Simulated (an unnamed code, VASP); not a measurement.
# SiO2: VASP beside the unnamed code

Contents of INCAR:

```
PREC = Accurate
ENCUT = 520
EDIFF = 1E-6
ISMEAR = 0
SIGMA = 0.02
LREAL = F
LASPH = T
NELM = 80
ALGO = Normal
ISIF = 2
LWAVE = F
LCHARG = F
GGA = PE
NBANDS = 25
```

KPOINTS

```
Automatic mesh
0
Gamma
  6 6 8
```

File POSCAR:

```
SiO2
1.0
   -2.3885848797      2.4146137571      3.7697606263
    2.3704856368     -2.3478870885      3.7159729780
    2.4211115729      2.3804137817     -3.7274496093
Si O
2 4
Direct
   -0.0307515946     -0.0022305666     -0.0007496808
    0.7266070421      0.2897720004      0.5390523173
    0.9500067252      0.6383290985      0.8484468233
    0.3664321211      0.2330867362      0.3625046623
    0.7375185214      0.1218099156      0.1393711296
    0.8822663358      0.0196771364      0.6449320950
```

Input for the unnamed code:

```yaml
crystal:
  lattice:
    - [-2.3885848797, 2.4146137571, 3.7697606263]
    - [2.3704856368, -2.3478870885, 3.715972978]
    - [2.4211115729, 2.3804137817, -3.7274496093]
  atoms:
    - { symbol: Si, position: [-0.0307515946, -0.0022305666, -0.0007496808] }
    - { symbol: Si, position: [0.7266070421, 0.2897720004, 0.5390523173] }
    - { symbol: O, position: [0.9500067252, 0.6383290985, 0.8484468233] }
    - { symbol: O, position: [0.3664321211, 0.2330867362, 0.3625046623] }
    - { symbol: O, position: [0.7375185214, 0.1218099156, 0.1393711296] }
    - { symbol: O, position: [0.8822663358, 0.0196771364, 0.644932095] }
basis:
  ecutwfc: 420
kpoints:
  mp_grid: { grid: [6, 6, 8] }
hamiltonian:
  xc: pbe
scf:
  occupations: { method: gaussian, width: 0.02 }
output:
  forces: true
  stress: true
  eigenvalues: true
```

Change from the starting cell: all atoms moved at random (sigma 0.1 Å), cell strained at random (1 %).

Alike in both runs: task single point; functional PBE; k mesh 6 × 6 × 8; occupations gaussian, width 0.02 eV; no spin polarisation.

```csv
,VASP,unnamed code
version,VASP 6.6.1,unnamed code
potentials or method,"VASP PAW PBE potentials, release 64 (Si, O), cutoff 520 eV","scalar-relativistic, plane waves, PAW"
valence electrons in the cell,32,32
```

The unnamed code gave:

```
gap on the k mesh at the Fermi level (eV)                     : 5.65
least direct gap on the mesh (eV)                             : 5.65
pressure (GPa)                                                : 11.5
traceless stress, the component that is largest in VASP (GPa) : 12.71
rms of the force components (eV/Å)                            : 2.909
```

Question: What did VASP give for the same quantities?

Answer: gap on the k mesh at the Fermi level (eV): 5.65; least direct gap on the mesh (eV): 5.65; pressure (GPa): 11.6; traceless stress, the component that is largest in VASP (GPa): 12.66; rms of the force components (eV/Å): 2.919.

Atom by atom the forces differ by 0.031 eV/Å (rms over components).

Cost of the runs:

- unnamed code: 27 s of wall time on 1 thread of an Arm Neoverse V2, started by `dft run input.yaml --threads 1 --pin off --max-ram 2560MiB --backend cpu --events-out ev --progress --plain --runs-dir out`.

Each time is that of a single run on a shared host, so it is rough. A time includes anything else that the run computed. The unnamed code was a development build. These times show the scale of the cost.
